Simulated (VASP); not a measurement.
Input of a VASP 6.6.1 run:

Contents of INCAR:

```
PREC = Accurate ; ENCUT = 500
EDIFF = 1E-6 ; ISMEAR = -1
SIGMA = 1.0 ; LREAL = F
LASPH = T ; NELM = 120
ALGO = Normal ; ISIF = 2
LWAVE = F ; LCHARG = F
GGA = PE ; NBANDS = 102
GGA_COMPAT = F
```

Contents of KPOINTS:

```
regular mesh
0
Gamma
  3 3 3
```

POSCAR

```
Ag
1.0
   -4.2207197366      4.2207197366      4.2207197366
    4.2207197366     -4.2207197366      4.2207197366
    4.2207197366      4.2207197366     -4.2207197366
Ag
16
Direct
    0.0000000000      0.0000000000      0.0000000000
    0.0000000000      0.2500000000      0.7500000000
    0.0000000000      0.5000000000      0.5000000000
    0.0000000000      0.7500000000      0.2500000000
    0.2500000000      0.0000000000      0.7500000000
    0.2500000000      0.2500000000      0.5000000000
    0.2500000000      0.5000000000      0.2500000000
    0.2500000000      0.7500000000      0.0000000000
    0.5000000000      0.0000000000      0.5000000000
    0.5000000000      0.2500000000      0.2500000000
    0.5000000000      0.5000000000      0.0000000000
    0.5000000000      0.7500000000      0.7500000000
    0.7500000000      0.0000000000      0.2500000000
    0.7500000000      0.2500000000      0.0000000000
    0.7500000000      0.5000000000      0.7500000000
    0.7500000000      0.7500000000      0.5000000000
```

Potentials or basis: VASP PAW PBE potentials, release 64 (Ag).

Command:

```sh
$ cat potpaw_PBE.64/Ag/POTCAR > POTCAR
$ mpirun -np 1 vasp_std > vasp.out
```

(1) Predict the band gap on the k mesh.

(2) What does it give for the pressure?

Results:

(1) zero (bands 88 and 89 overlap by 1.22 eV).

(2) -0.2 GPa.

Caveat: so wide a smearing shifts energies and pressures.

The PBE single point behind this (16 atoms in its input) took 3.5 min of wall time on one MPI rank of Intel Xeon (Emerald Rapids). The host was shared with other jobs.
